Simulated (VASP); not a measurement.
Write the native input for VASP 6.6.1 that does the following.

| Quantity | Value |
| --- | --- |
| Task | single point |
| Functional | PBE |
| Potentials or basis | VASP PAW PBE potentials, release 64 (Rb_sv, Mn_pv) |
| Cutoff | 500 eV |
| k mesh | 4 × 4 × 4 |
| Occupations | gaussian, width 0.1 eV |
| Spin | collinear spin, ferromagnetic start |
| Starting moments | [0.0, 4.0, 4.0, 4.0] μB |
| Dipole correction | no |
| Further INCAR settings | ALGO = Normal; EDIFF = 1e-06; NBANDS = 36 |

The structure of RbMn3 lies in POSCAR:

```
RbMn3
1.0
    0.0000000000      3.5768980382      3.5768980382
    3.5768980382      0.0000000000      3.5768980382
    3.5768980382      3.5768980382      0.0000000000
Rb Mn
1 3
Direct
    0.0000000000      0.0000000000      0.0000000000
    0.5000000000      0.5000000000      0.5000000000
    0.2500000000      0.2500000000      0.2500000000
    0.7500000000      0.7500000000      0.7500000000
```

One way to write it, as run:

INCAR

```
SYSTEM = RbMn3
ALGO = Normal
EDIFF = 1E-6
ENCUT = 500
GGA = PE
GGA_COMPAT = .FALSE.
ISIF = 2
ISMEAR = 0
ISPIN = 2
LASPH = .TRUE.
LCHARG = .FALSE.
LMAXMIX = 4
LORBIT = 11
LREAL = .FALSE.
LWAVE = .FALSE.
MAGMOM = 0 4 4 4
NBANDS = 36
NELM = 200
PREC = Accurate
SIGMA = 0.1
```

KPOINTS

```
k-points
0
G
  4 4 4
  0 0 0
```

Potentials or basis: VASP PAW PBE potentials, release 64 (Rb_sv, Mn_pv).

Launch:

```sh
$ cat potpaw_PBE.64/Rb_sv/POTCAR potpaw_PBE.64/Mn_pv/POTCAR > POTCAR
$ mpirun -np 1 vasp_std > vasp.out
```

Results of the run:

```json
{
  "Pressure": "1.2 GPa",
  "Net moment": "12.53 μB per cell",
  "Site moments": "Rb +0.02; Mn +3.96 μB",
  "Valence electrons inside the program's atomic spheres": "Rb 7.39; Mn 11.34, 11.36 (each value once)"
}
```

Caveat: the k points lie up to 0.38 Å⁻¹ apart.

Wall time 72 s on 1 thread of Intel(R) Xeon(R) Processor (Emerald Rapids) (shared host), peak memory 0.29 GiB.
